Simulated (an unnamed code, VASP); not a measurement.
## Two plane-wave programs on GePt3

```xyz
8
Lattice="5.1460 0.0000 0.0000 0.0000 5.1460 0.0000 0.0000 0.0000 5.1460" Properties=species:S:1:pos:R:3 pbc="T T T"
Ge    0.0000    0.0000    0.0000
Ge    2.5730    2.5730    2.5730
Pt    1.2865    0.0000    2.5730
Pt    2.5730    3.8595    0.0000
Pt    3.8595    0.0000    2.5730
Pt    2.5730    1.2865    0.0000
Pt    0.0000    2.5730    3.8595
Pt    0.0000    2.5730    1.2865
```

Alike in both runs: task single point; functional PBE; k mesh 4 × 4 × 4; no spin polarisation.

```csv
,VASP,unnamed code
version,VASP 6.6.1,unnamed code
potentials or method,"VASP PAW PBE potentials, release 64 (Ge_d, Pt)",PAW plane waves
plane-wave cutoff (eV),500,420
occupations,"fermi-dirac, width 0.1 eV",fermi-dirac
valence electrons in the cell,88,136
```

```tsv
	VASP	unnamed code	unnamed code less VASP
gap on the k mesh at the Fermi level (eV)	none	none	-
pressure (GPa)	-6.2	-6.0	+0.22
```

A gap of «none» marks a metal or a gap that the smearing closes. VASP's potentials hold 88 valence electrons a cell and the unnamed code's 136, so a difference there can come from the potentials and not from the codes.

Spin-orbit coupling is off throughout.

Cost of the runs:

|  | VASP | unnamed code |
| --- | --- | --- |
| wall time | not given | 6.3 s |
| run on | 1 core | 1 thread |
| processor | AMD EPYC (Zen 3) | Intel Xeon Platinum 8488C (Sapphire Rapids) |
| launch command | `mpirun -np 1 vasp_std > vasp.out` | `dft run input.yaml --threads 1 --pin off --max-ram 2560MiB --backend cpu --events-out ev --progress --plain --runs-dir out` |

Each time is that of a single run on a host shared with other jobs, which can slow it. A run may also have computed things that aren't shown. The unnamed code was a development build.
